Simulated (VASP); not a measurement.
# AlN (I4/mmm) in VASP: a series of runs

The runs below take AlN through electric field gradients, with LDA.

Everything below comes from runs of VASP 6.6.1. Logs are shortened: lines on timing, memory, paths and dates and some standing lists are left out, and cuts for length are marked.

### Step 1. The cell of the first run

Symmetry: I4/mmm, No. 139, tetragonal system. The conventional cell has a = 2.741 Å, b = 2.741 Å, c = 3.956 Å, α = 90.00°, β = 90.00°, γ = 90.00°. Al (site symmetry 4/mmm) has 6 N at 1.94 to 1.98 Å within 2.6 Å. Within 2.6 Å of N (site symmetry 4/mmm) lie 6 Al at 1.94 to 1.98 Å.

### Step 2. Electric field gradients, LDA (equal xx and yy strain of -2 %)

Contents of INCAR:

```
SYSTEM = AlN
ALGO = Normal
EDIFF = 1E-8
ENCUT = 520
GGA = CA
GGA_COMPAT = .FALSE.
ISIF = 2
ISMEAR = -1
LASPH = .TRUE.
LCHARG = .FALSE.
LEFG = .TRUE.
LREAL = .FALSE.
LWAVE = .FALSE.
NBANDS = 11
NELM = 120
PREC = Accurate
SIGMA = 0.01
```

Contents of KPOINTS:

```
k-points
0
G
  12 12 12
  0 0 0
```

Contents of POSCAR:

```
AlN
1.0
    0.0000000000      1.9384400000      1.9780000000
    1.9384400000      0.0000000000      1.9780000000
    1.9384400000      1.9384400000      0.0000000000
Al N
1 1
Direct
    0.0000000000      0.0000000000      0.0000000000
    0.5000000000      0.5000000000      0.5000000000
```

Potentials or basis: VASP PAW LDA potentials, release 64 (Al, N).

Started as:

```sh
$ cat potpaw_LDA.64/Al/POTCAR potpaw_LDA.64/N/POTCAR > POTCAR
$ mpirun -np 1 vasp_std > vasp.out
```

OUTCAR:

```text
SYSTEM = AlN
   EDIFF = 1E-8
   ENCUT = 520
   GGA = CA
   ISIF = 2
   ISMEAR = -1
   LASPH = .TRUE.
   LREAL = .FALSE.
   NELM = 120
   PREC = Accurate

 ion  position               nearest neighbor table
   1  0.000  0.000  0.000-   2 1.94   2 1.94   2 1.94   2 1.94   2 1.98   2 1.98
   2  0.500  0.500  0.500-   1 1.94   1 1.94   1 1.94   1 1.94   1 1.98   1 1.98

  LATTYP: Found a body centered tetragonal cell.
 ALAT       =     2.7413681378
 C/A-ratio  =     1.4430750636

  Lattice vectors:

 A1 = (  -1.9384400000,   0.0000000000,   1.9780000000)
 A2 = (   1.9384400000,   0.0000000000,   1.9780000000)
 A3 = (   0.0000000000,   1.9384400000,  -1.9780000000)

Analysis of symmetry for initial positions (statically):
=====================================================================
 Subroutine PRICEL returns:
 Original cell was already a primitive cell.

 Routine SETGRP: Setting up the symmetry group for a
 body centered tetragonal supercell.

 Subroutine GETGRP returns: Found 16 space group operations
 (whereof 16 operations were pure point group operations)
 out of a pool of 16 trial point group operations.

The static configuration has the point symmetry D_4h.

Analysis of symmetry for dynamics (positions and initial velocities):
=====================================================================
 Subroutine PRICEL returns:
 Original cell was already a primitive cell.

 Routine SETGRP: Setting up the symmetry group for a
 body centered tetragonal supercell.

 Subroutine GETGRP returns: Found 16 space group operations
 (whereof 16 operations were pure point group operations)
 out of a pool of 16 trial point group operations.

The dynamic configuration has the point symmetry D_4h.

 Subroutine INISYM returns: Found 16 space group operations
 (whereof 16 operations are pure point group operations),
 and found     1 'primitive' translations

----------------------------------------------------------------------------------------

                                     Primitive cell

  volume of cell :      14.8649

  direct lattice vectors                    reciprocal lattice vectors
     0.000000000  1.938440000  1.978000000    -0.257939374  0.257939374  0.252780586
     1.938440000  0.000000000  1.978000000     0.257939374 -0.257939374  0.252780586
     1.938440000  1.938440000  0.000000000     0.257939374  0.257939374 -0.252780586

  length of vectors
     2.769482557  2.769482557  2.741368138     0.443805663  0.443805663  0.443805663

  position of ions in fractional coordinates (direct lattice)
     0.000000000  0.000000000  0.000000000
     0.500000000  0.500000000  0.500000000

  ion indices of the primitive-cell ions
   primitive index   ion index
                 1           1
                 2           2

----------------------------------------------------------------------------------------

 KPOINTS: k-points

Automatic generation of k-mesh.
 Grid dimensions read from file:
 generate k-points for:   12   12   12

 Generating k-lattice:

  Cartesian coordinates                     Fractional coordinates (reciprocal lattice)
    -0.021494948  0.021494948  0.021065049     0.083333333  0.000000000  0.000000000
     0.021494948 -0.021494948  0.021065049     0.000000000  0.083333333  0.000000000
     0.021494948  0.021494948 -0.021065049     0.000000000  0.000000000  0.083333333

  Length of vectors
     0.036983805  0.036983805  0.036983805

  Shift w.r.t. Gamma in fractional coordinates (k-lattice)
     0.000000000  0.000000000  0.000000000

 Subroutine IBZKPT returns following result:
 ===========================================

 Found    163 irreducible k-points:

 Following reciprocal coordinates:
            Coordinates               Weight
  0.000000  0.000000  0.000000      1.000000
  0.083333 -0.000000  0.000000      8.000000
  0.166667  0.000000  0.000000      8.000000
  0.250000  0.000000  0.000000      8.000000
  0.333333 -0.000000  0.000000      8.000000
  0.416667  0.000000  0.000000      8.000000
[... 16 lines left out ...]
  0.500000  0.166667  0.000000      8.000000
 -0.416667  0.166667  0.000000      8.000000
 [... further k-points ...]
   k-points           NKPTS =    163   k-points in BZ     NKDIM =    163   number of bands    NBANDS=     11
   number of dos      NEDOS =    301   number of ions     NIONS =      2
   total plane-waves  NPLWV =  11520
   dimension x,y,z NGX =    24 NGY =   24 NGZ =   20
   dimension x,y,z NGXF=    48 NGYF=   48 NGZF=   40
   ions per type =               1   1
   NGX,Y,Z   is equivalent  to a cutoff of  14.41, 14.41, 12.13 a.u.
   NGXF,Y,Z  is equivalent  to a cutoff of  28.81, 28.81, 24.26 a.u.
 SYSTEM =  AlN
   PREC   = accura    normal or accurate (medium, high low for compatibility)
   ISTART =      0    job   : 0-new  1-cont  2-samecut
   ICHARG =      2    charge: 1-file 2-atom 10-const
   ISPIN  =      1    spin polarized calculation?
   LNONCOLLINEAR =      F non collinear calculations
   LSORBIT =      F    spin-orbit coupling
   LASPH  =      T    aspherical Exc in radial PAW
   ENCUT  =  520.0 eV  38.22 Ry    6.18 a.u.   5.15  5.15  5.10*2*pi/ulx,y,z
   NELM   =    120;   NELMIN=  2; NELMDL= -5     # of ELM steps
   EDIFF  = 0.1E-07   stopping-criterion for ELM
   LREAL  =      F    real-space projection
   EDIFFG = 0.1E-06   stopping-criterion for IOM
   NSW    =      0    number of steps for IOM
   IBRION =     -1    ionic relax: 0-MD 1-quasi-New 2-CG
   NFREE  =      0    steps in history (QN), initial steepest desc. (CG)
   ISIF   =      2    stress and relaxation
   ISYM   =      2    0-nonsym 1-usesym 2-fastsym
   POTIM  = 0.5000    time-step for ionic-motion
   TEBEG  =    0.0;   TEEND  =   0.0 temperature during run
   PSTRESS=    0.0 pullay stress
   NELECT =       8.0000    total number of electrons
   NUPDOWN=      -1.0000    fix difference up-down
   EMIN   =  10.00;   EMAX   =-10.00  energy-range for DOS
   EFERMI =   0.00;   METHOD = LEGACY
   ISMEAR =    -1;   SIGMA  =   0.01  broadening in eV -4-tet -1-fermi 0-gaus
   EFERMI_NEDOS =   21; number of points for ismear=-14 and -15
   IALGO  =     38    algorithm
   IMIX   =      4    mixing-type and parameters
     AMIX     =   0.40;   BMIX     =  1.00
     AMIX_MAG =   1.60;   BMIX_MAG =  1.00
  volume/ion in A,a.u.               =       7.43        50.16
  Fermi-wavevector in a.u.,A,eV,Ry     =   1.331633  2.516421 24.126476  1.773246
  Thomas-Fermi vector in A             =   2.460629
   LORBIT       =      0    0 simple, 1 ext, 2 COOP (PROOUT), +10 PAW based schemes
   GGA     = CA    functional components
   LHFCALC =     F    Hartree Fock is set to
   AEXX    =    0.0000 exact exchange contribution
   IVDW    =     0    specifies the selected vdW correction
   LEPSILON=     F    determine dielectric tensor
   LRPA    =     F    only Hartree local field effects (RPA)
 non-spin polarized calculation
  energy-cutoff  :      520.00
  volume of cell :       14.86
 maximum number of plane-waves:       410
 NGX is ok and might be reduce to    24

 number of electron       8.0000001 magnetization

 Free energy of the ion-electron system (eV)
  ---------------------------------------------------
  ext. energy  EPLUGINS =         0.00000000
  ---------------------------------------------------
  free energy    TOTEN  =       -16.11885102 eV

  energy without entropy =      -16.11885102  energy(sigma->0) =      -16.11885102

 E-fermi :  11.5639     XC(G=0): -13.0774

 val. band max:       11.2400722566   @ k =   0.0000   0.0000   0.0000
 cond. band min:      16.0670362893   @ k =   0.5000   0.0000   0.5000
 fundamental gap:      4.8269640327
 Fermi energy:        11.5639214732

 k-point     1 :       0.0000    0.0000    0.0000
  band No.  band energies     occupation
      1      -7.2626      2.00000
      2      11.1051      2.00000
      3      11.1051      2.00000
      4      11.2401      2.00000
      5      18.5264      0.00000
      6      23.3059      0.00000
      7      23.5968      0.00000
      8      23.5968      0.00000
      9      29.0244      0.00000
     10      29.2228      0.00000
     11      29.9238      0.00000

 k-point     2 :       0.0833   -0.0000    0.0000
  band No.  band energies     occupation
      1      -7.1036      2.00000
      2      10.4127      2.00000
      3      11.0084      2.00000
      4      11.0873      2.00000
      5      18.9223      0.00000
      6      22.8053      0.00000
      7      23.6628      0.00000
      8      23.8543      0.00000
      9      28.1600      0.00000
     10      28.7917      0.00000
     11      30.2647      0.00000

 k-point     3 :       0.1667    0.0000    0.0000
  band No.  band energies     occupation
      1      -6.6350      2.00000
      2       8.6810      2.00000
      3      10.7591      2.00000
      4      10.7914      2.00000
      5      19.3373      0.00000
      6      22.3392      0.00000
      7      24.0731      0.00000
      8      24.3603      0.00000
      9      27.3049      0.00000
     10      27.7343      0.00000
     11      30.4024      0.00000

 k-point     4 :       0.2500    0.0000    0.0000
  band No.  band energies     occupation
      1      -5.8863      2.00000
      2       6.5773      2.00000
      3      10.4300      2.00000
      4      10.4482      2.00000
      5      18.9464      0.00000
      6      23.1812      0.00000
      7      23.8306      0.00000
      8      24.2841      0.00000
      9      27.9744      0.00000
     10      28.1192      0.00000
     11      29.6628      0.00000
[... 239 lines left out ...]
 k-point    22 :       0.4167    0.1667    0.0000
  band No.  band energies     occupation
      1      -4.1860      2.00000
      2       4.2702      2.00000
      3       8.4854      2.00000
      4       9.3637      2.00000
      5      19.1554      0.00000
      6      21.4663      0.00000
      7      23.3200      0.00000
      8      25.1813      0.00000
      9      28.9784      0.00000
     10      32.3909      0.00000
     11      33.1014      0.00000

 k-point    23 :       0.5000    0.1667    0.0000
  band No.  band energies     occupation
      1      -3.3593      2.00000
      2       2.9752      2.00000
      3       7.9795      2.00000
      4       9.3854      2.00000
      5      19.2027      0.00000
      6      21.2295      0.00000
      7      24.5837      0.00000
      8      24.6112      0.00000
      9      29.8619      0.00000
     10      32.2208      0.00000
     11      33.5836      0.00000

 k-point    24 :      -0.4167    0.1667    0.0000
  band No.  band energies     occupation
      1      -3.1777      2.00000
      2       2.7251      2.00000
      3       7.6864      2.00000
      4       9.5655      2.00000
      5      19.4651      0.00000
      6      21.2437      0.00000
      7      24.2264      0.00000
      8      24.9984      0.00000
      9      30.7063      0.00000
     10      31.9251      0.00000
     11      32.2326      0.00000

 [... further k-points ...]

------------------------ aborting loop because EDIFF is reached ----------------------------------------

  FORCE on cell =-STRESS in cart. coord.  units (eV):
  Direction    XX          YY          ZZ          XY          YZ          ZX
  --------------------------------------------------------------------------------------
  -------------------------------------------------------------------------------------
  Total        2.8839957      2.8839957      1.9826302      0.0000000     -0.0000000      0.0000000
  in kB      310.8452135    310.8452135    213.6934881      0.0000000     -0.0000000      0.0000000
  external PRESSURE =     278.4613051 kB  Pullay stress =       0.0000000 kB

 VOLUME and BASIS-vectors are now :
 -----------------------------------------------------------------------------
  energy-cutoff  :      520.00
  volume of cell :       14.86
      direct lattice vectors                 reciprocal lattice vectors
     0.000000000  1.938440000  1.978000000    -0.257939374  0.257939374  0.252780586
     1.938440000  0.000000000  1.978000000     0.257939374 -0.257939374  0.252780586
     1.938440000  1.938440000  0.000000000     0.257939374  0.257939374 -0.252780586

 POSITION                                       TOTAL-FORCE (eV/Angst)
 -----------------------------------------------------------------------------------
      0.00000      0.00000      0.00000        -0.000000     -0.000000     -0.000000
      1.93844      1.93844      1.97800         0.000000      0.000000      0.000000
 -----------------------------------------------------------------------------------
    total drift:                               -0.000000     -0.000000      0.000000

  FREE ENERGIE OF THE ION-ELECTRON SYSTEM (eV)
  ---------------------------------------------------
  free  energy   TOTEN  =       -16.1188510163 eV

  energy  without entropy=      -16.1188510163  energy(sigma->0) =      -16.11885102

 Electric field gradients (V/A^2)
---------------------------------------------------------------------
 ion       V_xx      V_yy      V_zz      V_xy      V_xz      V_yz
---------------------------------------------------------------------
   1      -4.421    -4.421     8.842    -0.000     0.000     0.000
   2      -1.564    -1.564     3.127     0.001    -0.000    -0.000
---------------------------------------------------------------------

 Electric field gradients after diagonalization (V/A^2)
 (convention: |V_zz| > |V_xx| > |V_yy|)
----------------------------------------------------------------------
 ion       V_xx      V_yy      V_zz     asymmetry (V_yy - V_xx)/ V_zz
----------------------------------------------------------------------
   1      -4.421    -4.421     8.842       0.000
   2      -1.564    -1.563     3.127       0.000
----------------------------------------------------------------------

           NMR quadrupolar parameters

 Cq : quadrupolar parameter    Cq=e*Q*V_zz/h
 eta: asymmetry parameters     (V_yy - V_xx)/ V_zz
 Q  : nuclear electric quadrupole moment in mb (millibarn)
----------------------------------------------------------------------
 ion       Cq(MHz)       eta       Q (mb)
----------------------------------------------------------------------
   1       0.021       0.000       1.000
   2       0.008       0.000       1.000
----------------------------------------------------------------------
```

It took 40 s on 1 thread of Intel Xeon 8259CL, shared host; peak memory 0.14 GiB.

What came out:

```
Free energy                             : -16.1189 eV
Pressure                                : 27.8 GPa
Band gap on the k mesh                  : 4.83 eV (least direct gap 7.29 eV)
Largest electric field gradient by atom : Al +8.8; N +3.1 V/Å²
```

Electric field gradients, principal values (V/Å²):
```tsv
atom	least	middle	greatest (by size)
1 Al	-4.421	-4.421	8.842
2 N	-1.563	-1.564	3.127
```

Caveat: the cell differs from its parent crystal (equal xx and yy strain of -2 %); the stress differs along the axes, from 21 to 31 GPa; without QUAD_EFG the Cq values of the log hold for a quadrupole moment of 1 mb, not for the nuclei. A k mesh can miss the band edges.

(Part 1 of 2 ends here.)
